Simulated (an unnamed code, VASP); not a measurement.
**InSb: VASP beside the unnamed code**

Contents of INCAR:

```
  PREC = Accurate
  ENCUT = 400
  EDIFF = 1E-6
  ISMEAR = 0
  SIGMA = 0.05
  LREAL = F
  LASPH = T
  NELM = 120
  ALGO = Normal
  ISIF = 2
  LWAVE = F
  LCHARG = T
  LDIPOL = T
  IDIPOL = 3
  DIPOL = 0.5 0.5 0.376
  GGA = PE
  IVDW = 12
  LELF = T
  LVHAR = T
  LVACPOTAV = T
  NBANDS = 26
  GGA_COMPAT = F
  NELMDL = -8
```

The input KPOINTS:

```
Automatic mesh
0
Gamma
  6 6 1
```

POSCAR

```
InSb
1.0
    4.6453219063      0.0000000000      0.0000000000
   -2.3226609532      4.0229667796      0.0000000000
    0.0000000000      0.0000000000     19.0491162848
In Sb
2 2
Direct
    0.3333333333      0.6666666667      0.2768925374
    0.3333333333      0.6666666667      0.5154630870
    0.6666666667      0.3333333333      0.2362314310
    0.6666666667      0.3333333333      0.4748019807
```

Input for the unnamed code:

```yaml
crystal:
  lattice:
    - [4.6453219063, 0.0, 0.0]
    - [-2.3226609532, 4.0229667796, 0.0]
    - [0.0, 0.0, 19.0491162848]
  atoms:
    - { symbol: In, position: [0.3333333333, 0.6666666667, 0.2768925374] }
    - { symbol: Sb, position: [0.6666666667, 0.3333333333, 0.236231431] }
    - { symbol: In, position: [0.3333333333, 0.6666666667, 0.515463087] }
    - { symbol: Sb, position: [0.6666666667, 0.3333333333, 0.4748019807] }
basis:
  ecutwfc: 420
kpoints:
  mp_grid: { grid: [6, 6, 1] }
hamiltonian:
  xc: pbe
  pseudopotentials: { kind: paw, paw: { folder: soft_1 } }
  dispersion: d3bj
scf:
  occupations: { method: gaussian, width: 0.05 }
output:
  forces: true
  eigenvalues: true
  write_density: true
  write_potential: true
  elf: true
  volumetric_format: npy
efield:
  axis: 3
  dipole_correction: true
  ramp_width: 0.04
```

Alike in both runs: task single point; functional PBE; dispersion D3(BJ); k mesh 6 × 6 × 1; occupations gaussian, width 0.05 eV; no spin polarisation.

|  | VASP | unnamed code |
| --- | --- | --- |
| version | VASP 6.6.1 | unnamed code |
| potentials or method | VASP PAW PBE potentials, release 64 (In_d, Sb), cutoff 400 eV | scalar-relativistic, plane waves, PAW |
| valence electrons in the cell | 36 | 56 |

|  | VASP | unnamed code | unnamed code less VASP |
| --- | --- | --- | --- |
| gap on the k mesh at the Fermi level (eV) | 0.10 | 0.11 | +0.015 |
| least direct gap on the mesh (eV) | 0.28 | 0.29 | +0.006 |
| rms of the force components (eV/Å) | 0.047 | 0.047 | -0.0005 |

VASP's potentials hold 36 valence electrons a cell and the unnamed code's 56, so a difference there can come from the potentials and not from the codes. The unnamed code's warnings: xc potential rough in thin density.

Spin-orbit coupling is off throughout.

Time and hardware:

- unnamed code: 6.7 s of wall time on 1 thread of an Intel Xeon Platinum 8559C (Emerald Rapids), started by `dft run input.yaml --threads 1 --pin off --max-ram 3072MiB --backend cpu --events-out ev --progress --plain --runs-dir out`.

Each run was timed once on a shared host, so it is rough. A run may also have computed things that aren't shown. The unnamed code was a development build.
